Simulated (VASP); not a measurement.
Here is a VASP 6.6.1 calculation.

The input INCAR:

```
SYSTEM = SrZrO2
PREC = Accurate ; ENCUT = 600
EDIFF = 1E-6 ; ISMEAR = 0
SIGMA = 0.15 ; LREAL = .FALSE.
LASPH = .TRUE. ; NELM = 120
ALGO = Normal ; ISIF = 2
LWAVE = .FALSE. ; LCHARG = .TRUE.
GGA = PE ; LELF = .TRUE.
LVHAR = .TRUE. ; NBANDS = 44
GGA_COMPAT = .FALSE.
```

Contents of KPOINTS:

```
Automatic mesh
0
G
  4 4 1
  0 0 0
```

File POSCAR:

```
SrZrO2
1.0
    3.3105347685      0.0000000000      0.0000000000
   -1.6552673842      2.8670072096      0.0000000000
    0.0000000000      0.0000000000     11.8980477965
Sr Zr O
2 2 4
Direct
    0.0000000000      0.0000000000      0.0000000000
    0.0000000000      0.0000000000      0.5000000000
    0.3333333333      0.6666666667      0.7500000000
    0.6666666667      0.3333333333      0.2500000000
    0.6666666667      0.3333333333      0.8618080268
    0.6666666667      0.3333333333      0.6381919732
    0.3333333333      0.6666666667      0.3618080268
    0.3333333333      0.6666666667      0.1381919732
```

Potentials or basis: VASP PAW PBE potentials, release 64 (Sr_sv, Zr_sv, O).

Command:

```bash
$ cat potpaw_PBE.64/Sr_sv/POTCAR potpaw_PBE.64/Zr_sv/POTCAR potpaw_PBE.64/O/POTCAR > POTCAR
$ mpirun -np 1 vasp_std > vasp.out
```

Question: What does it give for the band gap on the k mesh?

Answer: Zero (bands 34 and 35 overlap by 0.41 eV).

Question: What does it give for the pressure?

Answer: 0.0 GPa.

Forces in eV/Å, atoms in the order of the input:
```
Sr   0.000  0.000  0.000
Sr   0.000  0.000  0.000
Zr   0.000  0.000  0.000
Zr   0.000  0.000  0.000
O    0.000  0.000  0.014
O    0.000  0.000 -0.014
O    0.000  0.000  0.014
O    0.000  0.000 -0.014
```

Caveat: the k points lie up to 0.55 Å⁻¹ apart.

Cost: the PBE single point behind this (8 atoms in its input) took 37 s (wall time) on one MPI rank of Intel Xeon (Emerald Rapids). The host was shared, so the time is rough.
